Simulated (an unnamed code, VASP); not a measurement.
One calculation of Hf31CoHO64, two programs

```xyz
97
Lattice="10.3232 0.0000 -0.0101 0.0000 10.4250 0.0000 -1.7858 0.0000 10.5552" Properties=species:S:1:pos:R:3 pbc="T T T"
Hf    0.7680    2.3809    3.7474
Hf    3.0154    4.9624    4.1841
Hf    3.4554    2.8266    1.5297
Hf    1.2344    0.2296    1.1087
Hf   -0.1254    2.3977    9.0148
Hf    2.1339    4.9961    9.4556
Hf    2.5909    2.8432    6.8172
Hf    0.2852    0.2580    6.3971
Hf    0.7766    7.5844    3.7483
Hf    3.0118   10.1872    4.1857
Hf    3.4766    8.0409    1.5460
Hf    1.2235    5.4331    1.1077
Hf   -0.1172    7.6039    9.0414
Hf    2.1600   10.1967    9.4494
Hf    2.4843    8.0611    6.8143
Hf    0.3216    5.4304    6.3844
Hf    5.9174    2.3634    3.7281
Hf    8.1490    4.9987    4.2079
Hf    8.6377    2.8477    1.5402
Hf    6.4017    0.2336    1.1035
Hf    5.0524    2.4226    9.0104
Hf    7.2689    5.0389    9.4305
Hf    7.6735    2.9007    6.8385
Hf    5.4970    0.2373    6.3872
Hf    5.9541    7.5787    3.7575
Hf    8.1749   10.1961    4.2006
Hf    8.6385    8.0564    1.5640
Hf    6.3784    5.4239    1.1203
Hf    5.1084    7.5922    9.0845
Hf    7.3040   10.2244    9.4530
Hf    7.7126    7.9890    6.8601
O     1.4349    3.8742    5.1636
O     2.3611    1.2556    2.7685
O     2.8198    1.3352    0.1243
O     1.8693    3.9345    2.5204
O     0.0217    1.7141    1.8586
O     4.6699    4.3089    0.7862
O     4.2101    3.4875    3.4149
O    -0.4386    0.8996    4.4971
O     0.5400    3.8766   10.4368
O     1.4618    1.2720    8.0496
O     1.9124    1.3345    5.4097
O     0.9872    3.9641    7.7976
O    -0.8996    1.7361    7.1392
O     3.7951    4.2980    6.0475
O     3.3190    3.4958    8.7140
O    -1.3242    0.9296    9.7867
O     1.4275    9.0815    5.1759
O     2.3704    6.4700    2.7784
O     2.8302    6.5550    0.1363
O     1.8872    9.1534    2.5275
O     0.0275    6.9280    1.8632
O     4.7003    9.5065    0.7795
O     4.2251    8.6936    3.4456
O    -0.4476    6.1178    4.4995
O     0.5606    9.0930   10.4393
O     1.4981    6.4973    8.0396
O     1.9082    6.5515    5.4090
O     0.9927    9.1729    7.7914
O    -0.8554    6.9240    7.1425
O     3.8113    9.4496    6.0670
O     3.3526    8.6849    8.6616
O    -1.2908    6.1169    9.7842
O     6.4954    3.8815    5.1550
O     7.5170    1.2623    2.7668
O     7.9766    1.3533    0.1297
O     7.0358    3.9468    2.5245
O     5.1718    1.6952    1.8378
O     9.8261    4.3323    0.7989
O     9.3706    3.5055    3.4493
O     4.7260    0.8742    4.4849
O     5.7007    3.8851   10.4264
O     6.6302    1.3071    8.0443
O     7.0607    1.3629    5.4014
O     6.1498    4.0754    7.7498
O     4.2861    1.6992    7.1206
O     8.9279    4.3126    6.0625
O     8.4795    3.5374    8.7108
O     3.8648    0.9006    9.7516
O     6.5955    9.0438    5.1734
O     7.5295    6.4891    2.8174
O     7.9406    6.5513    0.2130
O     7.0417    9.1577    2.5294
O     5.1820    6.9053    1.8631
O     9.8395    9.5352    0.7981
O     9.3930    8.7249    3.4470
O     4.7654    6.0517    4.4806
O     5.7259    9.0857   10.4435
O     6.7708    6.6840    8.2702
O     6.9993    6.4671    5.4939
O     6.1393    9.1904    7.7987
O     4.4526    6.8594    6.9767
O     8.9199    9.5301    6.0861
O     8.5444    8.7793    8.7114
O     3.8618    6.1061    9.7332
Co    5.4434    5.2431    6.0483
H     4.8950    7.5322    6.4213
```

Alike in both runs: task single point; functional PBE; k mesh 1 × 1 × 1; occupations fermi-dirac, width 0.01 eV; no spin polarisation.

```csv
,VASP,unnamed code
version,VASP 6.6.1,unnamed code
potentials or method,"VASP PAW PBE potentials, release 64 (Hf_pv, O, Co, H)",plane-wave PAW DFT
plane-wave cutoff (eV),520,420
valence electrons in the cell,704,1208
```

|  | VASP | unnamed code | unnamed code less VASP |
| --- | --- | --- | --- |
| gap on the k mesh at the Fermi level (eV) | 1.25 | 1.26 | +0.014 |
| rms of the force components (eV/Å) | 0.042 | 0.005 | -0.0371 |

With one functional, cell and mesh, what is left measures potentials, basis and numerics. VASP's potentials hold 704 valence electrons a cell and the unnamed code's 1208, so a difference there can come from the potentials and not from the codes.

Spin-orbit coupling is off throughout.

How long it took:

|  | VASP | unnamed code |
| --- | --- | --- |
| wall time | not given | 2.2 s |
| run on | 1 core | 4 threads |
| processor | Intel Xeon 8259CL | AMD EPYC 7R13 (Zen 3) |
| GPUs | none | 1 NVIDIA H100 GPU |
| launch command | `mpirun -np 1 vasp_gam > vasp.out` | not recorded |

Each time is that of a single run on a host shared with other jobs, which can slow it. A run may also have computed things that aren't shown. The unnamed code was a development build. These times show the scale of the cost.
